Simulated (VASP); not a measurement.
# MgS (Fm-3m) in VASP: a series of runs

The runs below take MgS through relaxation of cell and atoms, single point, with LDA.

Program: VASP 6.6.1. These are calculated values, not measurements. Logs are shortened: lines on timing, memory, paths and dates and some standing lists are left out, and cuts for length are marked.

## Step 1: The cell of the first run

Symmetry: Fm-3m, No. 225, cubic system. Conventional cell: a = 5.203 Å, b = 5.203 Å, c = 5.203 Å, α = 90.00°, β = 90.00°, γ = 90.00°. Mg (site symmetry m-3m) has 6 S at 2.60 Å within 3.4 Å. Within 3.4 Å of S (site symmetry m-3m) lie 6 Mg at 2.60 Å.

## Step 2: Relaxation of cell and atoms, LDA

Contents of INCAR:

```
PREC = Accurate ; ENCUT = 600
EDIFF = 1E-7 ; ISMEAR = 0
SIGMA = 0.01 ; LREAL = F
LASPH = T ; NELM = 120
ALGO = Normal ; ISIF = 3
LWAVE = F ; LCHARG = F
IBRION = 2 ; NSW = 80
EDIFFG = -0.01 ; GGA_COMPAT = F
NELMIN = 4
```

Contents of KPOINTS:

```
regular mesh
0
Gamma
  7 7 7
```

Contents of POSCAR:

```
MgS
1.0
    3.6792890000      0.0000000000      0.0000000000
    1.8396445000      3.1863577419      0.0000000000
    1.8396445000      1.0621192473      3.0041268887
Mg S
1 1
Direct
    0.0000000000      0.0000000000      0.0000000000
    0.5000000000      0.5000000000      0.5000000000
```

Potentials or basis: VASP PAW LDA potentials, release 64 (Mg, S).

Run with:

```bash
$ cat potpaw_LDA.64/Mg/POTCAR potpaw_LDA.64/S/POTCAR > POTCAR
$ mpirun -np 1 vasp_std > vasp.out
```

OUTCAR:

```text
PREC = Accurate
   ENCUT = 600
   EDIFF = 1E-7
   ISMEAR = 0
   LREAL = F
   LASPH = T
   NELM = 120
   ISIF = 3
   IBRION = 2
   NSW = 80
   EDIFFG = -0.01
   NELMIN = 4

 ion  position               nearest neighbor table
   1  0.000  0.000  0.000-   2 2.60   2 2.60   2 2.60   2 2.60   2 2.60   2 2.60
   2  0.500  0.500  0.500-   1 2.60   1 2.60   1 2.60   1 2.60   1 2.60   1 2.60

  LATTYP: Found a face centered cubic cell.
 ALAT       =     5.2033004037

  Lattice vectors:

 A1 = (   3.6792890000,   0.0000000000,   0.0000000000)
 A2 = (   1.8396445000,   3.1863577419,   0.0000000000)
 A3 = (   1.8396445000,   1.0621192473,   3.0041268887)

Analysis of symmetry for initial positions (statically):
=====================================================================
 Subroutine PRICEL returns:
 Original cell was already a primitive cell.

 Routine SETGRP: Setting up the symmetry group for a
 face centered cubic supercell.

 Subroutine GETGRP returns: Found 48 space group operations
 (whereof 48 operations were pure point group operations)
 out of a pool of 48 trial point group operations.

The static configuration has the point symmetry O_h .

Analysis of symmetry for dynamics (positions and initial velocities):
=====================================================================
 Subroutine PRICEL returns:
 Original cell was already a primitive cell.

 Routine SETGRP: Setting up the symmetry group for a
 face centered cubic supercell.

 Subroutine GETGRP returns: Found 48 space group operations
 (whereof 48 operations were pure point group operations)
 out of a pool of 48 trial point group operations.

The dynamic configuration has the point symmetry O_h .

 Subroutine INISYM returns: Found 48 space group operations
 (whereof 48 operations are pure point group operations),
 and found     1 'primitive' translations

----------------------------------------------------------------------------------------

                                     Primitive cell

  volume of cell :      35.2190

  direct lattice vectors                    reciprocal lattice vectors
     3.679289000  0.000000000  0.000000000     0.271791642 -0.156918978 -0.110958473
     1.839644500  3.186357742  0.000000000     0.000000000  0.313837956 -0.110958473
     1.839644500  1.062119247  3.004126889     0.000000000  0.000000000  0.332875420

  length of vectors
     3.679289000  3.679289000  3.679289000     0.332875420  0.332875420  0.332875420

  position of ions in fractional coordinates (direct lattice)
     0.000000000  0.000000000  0.000000000
     0.500000000  0.500000000  0.500000000

  ion indices of the primitive-cell ions
   primitive index   ion index
                 1           1
                 2           2

----------------------------------------------------------------------------------------

 KPOINTS: regular mesh

Automatic generation of k-mesh.
 Grid dimensions read from file:
 generate k-points for:    7    7    7

 Generating k-lattice:

  Cartesian coordinates                     Fractional coordinates (reciprocal lattice)
     0.038827377 -0.022416997 -0.015851210     0.142857143  0.000000000  0.000000000
     0.000000000  0.044833994 -0.015851210     0.000000000  0.142857143 -0.000000000
     0.000000000  0.000000000  0.047553631     0.000000000  0.000000000  0.142857143

  Length of vectors
     0.047553631  0.047553631  0.047553631

  Shift w.r.t. Gamma in fractional coordinates (k-lattice)
     0.000000000  0.000000000  0.000000000

 Subroutine IBZKPT returns following result:
 ===========================================

 Found     20 irreducible k-points:

 Following reciprocal coordinates:
            Coordinates               Weight
  0.000000  0.000000  0.000000      1.000000
  0.142857  0.000000  0.000000      8.000000
  0.285714  0.000000 -0.000000      8.000000
  0.428571 -0.000000  0.000000      8.000000
  0.142857  0.142857 -0.000000      6.000000
  0.285714  0.142857 -0.000000     24.000000
[... 12 lines left out ...]
 -0.428571  0.428571  0.142857     24.000000
 -0.285714  0.428571  0.142857     24.000000
   k-points           NKPTS =     20   k-points in BZ     NKDIM =     20   number of bands    NBANDS=      8
   number of dos      NEDOS =    301   number of ions     NIONS =      2
   total plane-waves  NPLWV =  27000
   dimension x,y,z NGX =    30 NGY =   30 NGZ =   30
   dimension x,y,z NGXF=    60 NGYF=   60 NGZF=   60
   ions per type =               1   1
   NGX,Y,Z   is equivalent  to a cutoff of  13.56, 13.56, 13.56 a.u.
   NGXF,Y,Z  is equivalent  to a cutoff of  27.11, 27.11, 27.11 a.u.
 SYSTEM =  unknown system
   PREC   = accura    normal or accurate (medium, high low for compatibility)
   ISTART =      0    job   : 0-new  1-cont  2-samecut
   ICHARG =      2    charge: 1-file 2-atom 10-const
   ISPIN  =      1    spin polarized calculation?
   LNONCOLLINEAR =      F non collinear calculations
   LSORBIT =      F    spin-orbit coupling
   LASPH  =      T    aspherical Exc in radial PAW
   ENCUT  =  600.0 eV  44.10 Ry    6.64 a.u.   7.35  7.35  7.35*2*pi/ulx,y,z
   NELM   =    120;   NELMIN=  4; NELMDL= -5     # of ELM steps
   EDIFF  = 0.1E-06   stopping-criterion for ELM
   LREAL  =      F    real-space projection
   EDIFFG = -.1E-01   stopping-criterion for IOM
   NSW    =     80    number of steps for IOM
   IBRION =      2    ionic relax: 0-MD 1-quasi-New 2-CG
   NFREE  =      1    steps in history (QN), initial steepest desc. (CG)
   ISIF   =      3    stress and relaxation
   ISYM   =      2    0-nonsym 1-usesym 2-fastsym
   POTIM  = 0.5000    time-step for ionic-motion
   TEBEG  =    0.0;   TEEND  =   0.0 temperature during run
   PSTRESS=    0.0 pullay stress
   NELECT =       8.0000    total number of electrons
   NUPDOWN=      -1.0000    fix difference up-down
   EMIN   =  10.00;   EMAX   =-10.00  energy-range for DOS
   EFERMI =   0.00;   METHOD = LEGACY
   ISMEAR =     0;   SIGMA  =   0.01  broadening in eV -4-tet -1-fermi 0-gaus
   EFERMI_NEDOS =   21; number of points for ismear=-14 and -15
   IALGO  =     38    algorithm
   IMIX   =      4    mixing-type and parameters
     AMIX     =   0.40;   BMIX     =  1.00
     AMIX_MAG =   1.60;   BMIX_MAG =  1.00
  volume/ion in A,a.u.               =      17.61       118.83
  Fermi-wavevector in a.u.,A,eV,Ry     =   0.998878  1.887606 13.575321  0.997758
  Thomas-Fermi vector in A             =   2.131131
   LORBIT       =      0    0 simple, 1 ext, 2 COOP (PROOUT), +10 PAW based schemes
   GGA     = CA    functional components
   LHFCALC =     F    Hartree Fock is set to
   AEXX    =    0.0000 exact exchange contribution
   IVDW    =     0    specifies the selected vdW correction
   LEPSILON=     F    determine dielectric tensor
   LRPA    =     F    only Hartree local field effects (RPA)
 conjugate gradient relaxation of ions
 non-spin polarized calculation
 Gauss-broadening in eV      SIGMA  =   0.01
  energy-cutoff  :      600.00
  volume of cell :       35.22
 maximum number of plane-waves:      1211
 NGX is ok and might be reduce to    30

--------------------------------------- Ionic step        1  -------------------------------------------

 number of electron       7.9999999 magnetization

 Free energy of the ion-electron system (eV)
  ---------------------------------------------------
  ext. energy  EPLUGINS =         0.00000000
  ---------------------------------------------------
  free energy    TOTEN  =        -9.57102203 eV

  energy without entropy =       -9.57102203  energy(sigma->0) =       -9.57102203

 E-fermi :   3.6644     XC(G=0):  -9.9878

 val. band max:        3.5810549681   @ k =   0.0000   0.0000   0.0000
 cond. band min:       6.3539327841   @ k =   0.4286   0.4286   0.0000
 fundamental gap:      2.7728778161
 Fermi energy:         3.6643908270

 k-point     1 :       0.0000    0.0000    0.0000
  band No.  band energies     occupation
      1      -9.0591      2.00000
      2       3.5811      2.00000
      3       3.5811      2.00000
      4       3.5811      2.00000
      5       7.0728      0.00000
      6      11.4180      0.00000
      7      11.4180      0.00000
      8      11.4180      0.00000

 k-point     2 :       0.1429    0.0000    0.0000
  band No.  band energies     occupation
      1      -8.8602      2.00000
      2       2.2546      2.00000
      3       3.4510      2.00000
      4       3.4510      2.00000
      5       8.0369      0.00000
      6      11.0751      0.00000
      7      11.6861      0.00000
      8      11.6861      0.00000
[... 254 lines left out ...]
 POSITION                                       TOTAL-FORCE (eV/Angst)
 -----------------------------------------------------------------------------------
      5.40730      3.12191      0.00000         0.000000     -0.000000     -0.000000
      3.60487      2.08127      1.47168        -0.000000      0.000000      0.000000
 -----------------------------------------------------------------------------------
    total drift:                                0.000000     -0.000000     -0.000000

  FREE ENERGIE OF THE ION-ELECTRON SYSTEM (eV)
  ---------------------------------------------------
  free  energy   TOTEN  =        -9.5909330123 eV

  energy  without entropy=       -9.5909330123  energy(sigma->0) =       -9.59093301

--------------------------------------- Ionic step        3  -------------------------------------------

 number of electron       8.0000001 magnetization

 Free energy of the ion-electron system (eV)
  ---------------------------------------------------
  ext. energy  EPLUGINS =         0.00000000
  ---------------------------------------------------
  free energy    TOTEN  =        -9.59216399 eV

  energy without entropy =       -9.59216399  energy(sigma->0) =       -9.59216399

 E-fermi :   4.1327     XC(G=0): -10.1935

 val. band max:        4.0401713066   @ k =   0.0000   0.0000   0.0000
 cond. band min:       6.9216834507   @ k =   0.4286   0.4286   0.0000
 fundamental gap:      2.8815121442
 Fermi energy:         4.1327156050

 k-point     1 :       0.0000    0.0000    0.0000
  band No.  band energies     occupation
      1      -8.8942      2.00000
      2       4.0402      2.00000
      3       4.0402      2.00000
      4       4.0402      2.00000
      5       7.9339      0.00000
      6      11.8403      0.00000
      7      11.8403      0.00000
      8      11.8403      0.00000

 k-point     2 :       0.1429    0.0000    0.0000
  band No.  band energies     occupation
      1      -8.6792      2.00000
      2       2.6712      2.00000
      3       3.8958      2.00000
      4       3.8958      2.00000
      5       8.8523      0.00000
      6      11.5711      0.00000
      7      12.1439      0.00000
      8      12.1439      0.00000
[... 218 lines left out ...]
 POSITION                                       TOTAL-FORCE (eV/Angst)
 -----------------------------------------------------------------------------------
      1.80945      1.04469      2.95482         0.000000     -0.000000      0.000000
      3.61891      2.08938      1.47741        -0.000000      0.000000      0.000000
 -----------------------------------------------------------------------------------
    total drift:                               -0.000000      0.000000     -0.000000

  FREE ENERGIE OF THE ION-ELECTRON SYSTEM (eV)
  ---------------------------------------------------
  free  energy   TOTEN  =        -9.5921639923 eV

  energy  without entropy=       -9.5921639923  energy(sigma->0) =       -9.59216399

 reached required accuracy - stopping structural energy minimisation
```

It took 25 s on 1 thread of Intel Xeon 8481C, shared host; peak memory 0.16 GiB.

What came out:

```yaml
Free_energy: -9.5922 eV
Relaxed_volume: 16.76 Å³/atom
Relaxed_cell: a = 3.619 Å, b = 3.619 Å, c = 3.619 Å, α = 60.00°, β = 60.00°, γ = 60.00°
Space_group_after_relaxing_to_0.1_Å: Fm-3m (No. 225)
Energy_gained_by_relaxing: 10.6 meV/atom
Ionic_steps: 3
Pressure_after_relaxing: 0.0 GPa
Band_gap_on_the_k_mesh: 2.88 eV (least direct gap 3.89 eV)
```

The path:
| step | energy change (eV) | largest force (eV/Å) | pressure (GPa) | volume (Å³) |
| --- | --- | --- | --- | --- |
| 1 | 0.0000 | 0.0000 | -3.81 | 35.22 |
| 2 | -0.0199 | 0.0000 | 1.02 | 33.12 |
| 3 | -0.0211 | 0.0000 | 0.00 | 33.51 |

Final structure:
```cif
data_structure
_symmetry_space_group_name_H-M 'P 1'
_symmetry_Int_Tables_number 1
_cell_length_a 3.6189
_cell_length_b 3.6189
_cell_length_c 3.6189
_cell_angle_alpha 60.000
_cell_angle_beta 60.000
_cell_angle_gamma 60.000
_cell_volume 33.51
loop_
_atom_site_label
_atom_site_type_symbol
_atom_site_fract_x
_atom_site_fract_y
_atom_site_fract_z
_atom_site_occupancy
Mg1 Mg 0.00000 0.00000 0.00000 1
S1 S 0.50000 0.50000 0.50000 1
```

Caveat: an odd mesh through Γ misses points on the zone boundary, where band edges can lie.

## Step 3: Single point, LDA

This run uses another cell than the first one, of 16.86 Å³/atom.

Contents of INCAR:

```
SYSTEM = MgS
ALGO = Normal
EDIFF = 1E-6
ENCUT = 600
GGA = CA
GGA_COMPAT = .FALSE.
ISIF = 2
ISMEAR = 0
LASPH = .TRUE.
LCHARG = .FALSE.
LREAL = .FALSE.
LWAVE = .FALSE.
NBANDS = 11
NELM = 120
PREC = Accurate
SIGMA = 0.01
```

Contents of KPOINTS:

```
k-points
0
G
  7 7 7
  0 0 0
```

Contents of POSCAR:

```
MgS
1.0
    3.6264208226      0.0000000000      0.0000000000
    1.8132104113      3.1405725572      0.0000000000
    1.8132104113      1.0468575191      2.9609602027
Mg S
1 1
Direct
    0.0000000000      0.0000000000      0.0000000000
    0.5000000000      0.5000000000      0.5000000000
```

Potentials or basis: VASP PAW LDA potentials, release 64 (Mg, S).

Run with:

```bash
$ cat potpaw_LDA.64/Mg/POTCAR potpaw_LDA.64/S/POTCAR > POTCAR
$ mpirun -np 1 vasp_std > vasp.out
```

Wall time 8.1 s (1 thread of Intel Xeon 8481C, shared host); peak memory 0.15 GiB.

It converged, with:

- Free energy: -9.5918 eV
- Pressure: -0.5 GPa
- Band gap on the k mesh: 2.87 eV (least direct gap 3.84 eV)

Levels at points of the mesh, in eV from the valence-band top:
```
           k point  band 1  band 2  band 3  band 4  band 5  band 6  band 7  band 8  band 9
(0.00, 0.00, 0.00)  -12.90    0.00    0.00    0.00    3.84    7.81    7.81    7.81   10.31
```

Caveat: an odd mesh through Γ misses points on the zone boundary, where band edges can lie.
